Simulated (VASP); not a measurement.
Set up this calculation in VASP 6.6.1, as the native input.

| Quantity | Value |
| --- | --- |
| Task | single point |
| Functional | PBE |
| Potentials or basis | VASP PAW PBE potentials, release 64 (W_sv, O, F) |
| Cutoff | 520 eV |
| k mesh | 1 × 1 × 1 |
| Occupations | gaussian, width 0.01 eV |
| Spin | non-collinear spin, zero start, spin-orbit coupling |
| Starting moments | [[0.0, 0.0, 0.0], [0.0, 0.0, 0.0], [0.0, 0.0, 0.0], [0.0, 0.0, 0.0], [0.0, 0.0, 0.0]] μB |
| Dipole correction | no |
| Further INCAR settings | ALGO = Normal; EDIFF = 1e-06; NBANDS = 55 |

The structure of WO2F2 lies in POSCAR:

```
WO2F2
1.0
   11.2200000000      0.0000000000      0.0000000000
    0.0000000000     11.2200000000      0.0000000000
    0.0000000000      0.0000000000     11.0200000000
W O F
1 2 2
Direct
    0.5001577500      0.5001577500      0.4987831200
    0.5858208600      0.5858208600      0.5920907400
    0.4144937600      0.4144937600      0.5920907400
    0.5992451000      0.4010695200      0.4083484600
    0.4010695200      0.5992451000      0.4083484600
```

One way to write it, as run:

INCAR

```
PREC     = Accurate       # precision mode
ENCUT    = 520            # plane-wave cutoff, eV
EDIFF    = 1E-6           # SCF threshold, eV
ISMEAR   = 0              # smearing method
SIGMA    = 0.01           # smearing width, eV
LREAL    = False          # projectors in reciprocal space
LASPH    = True           # aspherical terms in the spheres
NELM     = 150            # most SCF steps
ALGO     = Normal         # electronic algorithm
ISIF     = 2              # what is computed and relaxed
LWAVE    = False          # write WAVECAR
LCHARG   = False          # write CHGCAR
MAGMOM   = 0 0 0 0 0 0 0 0 0 0 0 0 0 0 0 # initial moments
LORBIT   = 11             # projections on sites
LSORBIT  = True           # spin-orbit coupling
GGA_COMPAT= False        
LORBMOM  = True         
LMAXMIX  = 4              # l up to which the mixer works
GGA      = PE             # functional
NBANDS   = 55             # bands
```

KPOINTS

```
regular mesh
0
Gamma
  1 1 1
```

Potentials or basis: VASP PAW PBE potentials, release 64 (W_sv, O, F).

Launch:

```sh
$ cat potpaw_PBE.64/W_sv/POTCAR potpaw_PBE.64/O/POTCAR potpaw_PBE.64/F/POTCAR > POTCAR
$ mpirun -np 1 vasp_ncl > vasp.out
```

Results of the run:

* Largest force: 0.948 eV/Å
* Net moment: 0.00 μB per cell
* Valence electrons inside the program's atomic spheres: W 12.41; O 4.99; F 6.07

Wall time 9.8 min on 1 thread of Intel(R) Xeon(R) Platinum 8559C (Emerald Rapids) (shared host), peak memory 3.1 GiB.
